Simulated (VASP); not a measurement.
Set up this calculation in VASP 6.6.1, as the native input.

* Task: single point
* Functional: PBE
* Potentials or basis: VASP PAW PBE potentials, release 64 (Ga_d, Pd, S)
* Cutoff: 500 eV
* k mesh: 4 × 4 × 4
* Occupations: gaussian, width 0.15 eV
* Spin: no spin polarisation
* Dipole correction: no
* Further INCAR settings: ALGO = Normal; EDIFF = 1e-06; NBANDS = 32

The structure of Ga2PdS2 lies in POSCAR:

```
Ga2PdS2
1.0
   -2.4794369797      2.5338581905      5.1964530896
    2.4794369797     -2.5338581905      5.1964530896
    2.4794369797      2.5338581905     -5.1964530896
Ga Pd S
2 1 2
Direct
    0.5000000000      0.0000000000      0.5000000000
    0.0000000000      0.5000000000      0.5000000000
    0.0000000000      0.0000000000      0.0000000000
    0.7019507396      0.2019507396      0.5000000000
    0.2980492604      0.7980492604      0.5000000000
```

The cell was generated, and may not be a known phase.

The input as run:

INCAR

```
PREC = Accurate ; ENCUT = 500
EDIFF = 1E-6 ; ISMEAR = 0
SIGMA = 0.15 ; LREAL = False
LASPH = True ; NELM = 120
ALGO = Normal ; ISIF = 2
LWAVE = False ; LCHARG = False
GGA = PE ; NBANDS = 32
GGA_COMPAT = False
```

KPOINTS

```
Automatic mesh
0
Gamma
  4 4 4
```

Potentials or basis: VASP PAW PBE potentials, release 64 (Ga_d, Pd, S).

Launch:

```sh
$ cat potpaw_PBE.64/Ga_d/POTCAR potpaw_PBE.64/Pd/POTCAR potpaw_PBE.64/S/POTCAR > POTCAR
$ mpirun -np 1 vasp_std > vasp.out
```

Results of the run:

The pressure is 0.1 GPa and the largest force is 0.091 eV/Å. The band gap on the k mesh is zero (bands 24 and 25 overlap by 0.07 eV).

Wall time 76 s on 1 thread of Intel Xeon 8481C (shared host), peak memory 0.36 GiB.
